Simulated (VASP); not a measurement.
Wanted: the native input for a VASP 6.6.1 run.

```yaml
Task: single point
Functional: PBE
Potentials_or_basis: VASP PAW PBE potentials, release 64 (Nb_sv)
Cutoff: 520 eV
k_mesh: 3 × 3 × 3
Occupations: gaussian, width 0.1 eV
Spin: no spin polarisation
Dipole_correction: no
Further_INCAR_settings: ALGO = Normal; EDIFF = 1e-07; NBANDS = 90
```

The structure of Nb lies in POSCAR:

```
Nb
1.0
    3.4048582722      1.9657958400      5.8066526585
   -3.4048582722      1.9657958400      5.8066526585
    0.0000000000     -3.9315916800      5.8066526585
Nb
12
Direct
    0.0101900000      0.6536100000      0.0101900000
    0.0101900000      0.0101900000      0.6536100000
    0.6536100000      0.0101900000      0.0101900000
    0.9898100000      0.3463900000      0.9898100000
    0.3463900000      0.9898100000      0.9898100000
    0.9898100000      0.9898100000      0.3463900000
    0.2211800000      0.6306000000      0.2211800000
    0.2211800000      0.2211800000      0.6306000000
    0.6306000000      0.2211800000      0.2211800000
    0.7788200000      0.3694000000      0.7788200000
    0.3694000000      0.7788200000      0.7788200000
    0.7788200000      0.7788200000      0.3694000000
```

One way to write it, as run:

INCAR

```
SYSTEM = Nb
  PREC = Accurate
  ENCUT = 520
  EDIFF = 1E-7
  ISMEAR = 0
  SIGMA = 0.1
  LREAL = .FALSE.
  LASPH = .TRUE.
  NELM = 100
  ALGO = Normal
  ISIF = 2
  LWAVE = .FALSE.
  LCHARG = .FALSE.
  GGA = PE
  NBANDS = 90
```

KPOINTS

```
Automatic mesh
0
G
  3 3 3
  0 0 0
```

Potentials or basis: VASP PAW PBE potentials, release 64 (Nb_sv).

The run is started by

```bash
$ cat potpaw_PBE.64/Nb_sv/POTCAR > POTCAR
$ mpirun -np 1 vasp_std > vasp.out
```

Results of the run:

| Property | Result |
| --- | --- |
| Pressure | 45.8 GPa |
| Largest force | 4.100 eV/Å |
| Band gap on the k mesh | zero (bands 78 and 79 overlap by 0.32 eV) |

Caveat: the k points lie up to 0.37 Å⁻¹ apart; forces of over 1 eV/Å act on the atoms, so gaps and moduli don't describe the material at rest.

Run time: 7.6 min on 1 thread of Intel(R) Xeon(R) 6975P-C (Granite Rapids) (shared host), peak memory 0.42 GiB.
